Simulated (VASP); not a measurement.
Wanted: the native input for a VASP 6.6.1 run.

```
Task                   : single point
Functional             : PBE
Potentials or basis    : VASP PAW PBE potentials, release 64 (Hg, Tl_d, Se, Al)
Cutoff                 : 400 eV
k mesh                 : 3 × 3 × 3
Occupations            : fermi-dirac, width 0.05 eV
Spin                   : no spin polarisation
Dipole correction      : no
Further INCAR settings : ALGO = Normal; EDIFF = 1e-06; NBANDS = 38
```

The structure of Al2TlHgSe4 lies in POSCAR:

```
Al2TlHgSe4
1.0
    0.2811300000     -0.1172030000      6.4237010000
    4.1616140000     -4.0547300000      3.4678860000
    3.9557570000      4.1300040000     -3.1064830000
Hg Tl Se Al
1 1 4 2
Direct
    0.2416535056      0.0186240713      0.9933963978
    0.7508878977      0.9956765075      1.0034154252
    0.6767014058      0.4848050637      0.8103994744
    0.1264198778      0.1852212953      0.5043133449
    0.3338444764      0.4953669684      0.1502906249
    0.8603883589      0.8370520757      0.5135346745
    0.7241999678      0.5196163770      0.4486943647
    0.3035734141      0.4808963010      0.4998177662
```

The input as run:

INCAR

```
SYSTEM = Al2TlHgSe4
PREC = Accurate
ENCUT = 400
EDIFF = 1E-6
ISMEAR = -1
SIGMA = 0.05
LREAL = .FALSE.
LASPH = .TRUE.
NELM = 120
ALGO = Normal
ISIF = 2
LWAVE = .FALSE.
LCHARG = .TRUE.
GGA = PE
LELF = .TRUE.
LVHAR = .TRUE.
NBANDS = 38
GGA_COMPAT = .FALSE.
```

KPOINTS

```
regular mesh
0
G
  3 3 3
  0 0 0
```

Potentials or basis: VASP PAW PBE potentials, release 64 (Hg, Tl_d, Se, Al).

Launch:

```bash
$ cat potpaw_PBE.64/Hg/POTCAR potpaw_PBE.64/Tl_d/POTCAR potpaw_PBE.64/Se/POTCAR potpaw_PBE.64/Al/POTCAR > POTCAR
$ mpirun -np 1 vasp_std > vasp.out
```

Results of the run:

```
Pressure               : 0.0 GPa
Largest force          : 2.332 eV/Å
Band gap on the k mesh : zero (an odd number of electrons rules out a gap without spin polarisation)
```

Caveat: the k points lie up to 0.40 Å⁻¹ apart, too coarse for converged energies and pressures of a metal; spin-orbit coupling is left out, which moves the levels of the heavy elements; an odd number of electrons without spin polarisation forces a metal; a magnetic or distorted state may lie lower.

Run time: 100 s on 1 thread of Intel Xeon 8481C, with other jobs on the host, peak memory 0.33 GiB.
